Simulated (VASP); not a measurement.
Crystal: InCu3O3.

```
CELL_PARAMETERS angstrom
3.30000 0.00000 0.00000
-1.65000 2.85788 0.00000
0.00000 0.00000 9.60000
ATOMIC_POSITIONS crystal
In 0.00000 0.00000 0.00000
Cu 0.33333 0.66667 0.31000
Cu 0.33333 0.66667 0.69000
Cu 0.00000 0.00000 0.50000
O 0.33333 0.66667 0.12000
O 0.33333 0.66667 0.50000
O 0.33333 0.66667 0.88000
```

| Property | Result |
| --- | --- |
| Program | VASP 6.6.1 |
| Task | relaxation of cell and atoms |
| Functional | PBE |
| Potentials or basis | VASP PAW PBE potentials, release 64 (In_d, Cu, O) |
| Cutoff | 600 eV |
| k mesh | 4 × 4 × 2 |
| Occupations | gaussian, width 0.15 eV |
| Spin | collinear spin |
| Starting moments | [0.0, 1.0, 1.0, 1.0, 0.0, 0.0, 0.0] μB |

At the start: pressure 10.4 GPa; volume 12.93 Å³/atom.

Task: Where does the relaxation end?

Result: Over 5 steps the energy falls by 39.9 meV/atom and the volume is 13.85 Å³/atom (+7.1 %); space group P-6m2 (No. 187, to 0.1 Å) before and after; moment 0.00 μB per cell.

The path:
```tsv
step	energy change (eV)	largest force (eV/Å)	pressure (GPa)	volume (Å³)
1	0.0000	1.1823	10.40	90.54
2	-0.1558	0.5066	-5.21	101.94
3	-0.2782	0.1390	0.02	97.00
4	-0.2782	0.1268	0.14	96.86
5	-0.2791	0.0698	0.06	96.98
```

Final structure:
```
In Cu O
1.0
     3.35303    0.00000    0.00000
    -1.67651    2.90381    0.00000
     0.00000    0.00000    9.96005
In Cu O
1 3 3
Cartesian
  0.0000 0.0000 9.9601
  0.0000 1.9359 3.0731
  0.0000 1.9359 6.8870
  0.0000 0.0000 4.9800
  0.0000 1.9359 1.2312
  0.0000 1.9359 4.9800
  0.0000 1.9359 8.7289
```

Caveat: the k points lie up to 0.54 Å⁻¹ apart in the final cell; the relaxation stopped at a loose force limit of 0.08 eV/Å, so its end isn't a converged minimum.

Run time: the PBE cell relaxation behind this (7 atoms in its input) took 6.5 min of wall time on one MPI rank of Intel Xeon Platinum 8488C (Sapphire Rapids). Command: `mpirun -np 1 vasp_std > vasp.out`. The host was shared with other jobs, which can slow a run.
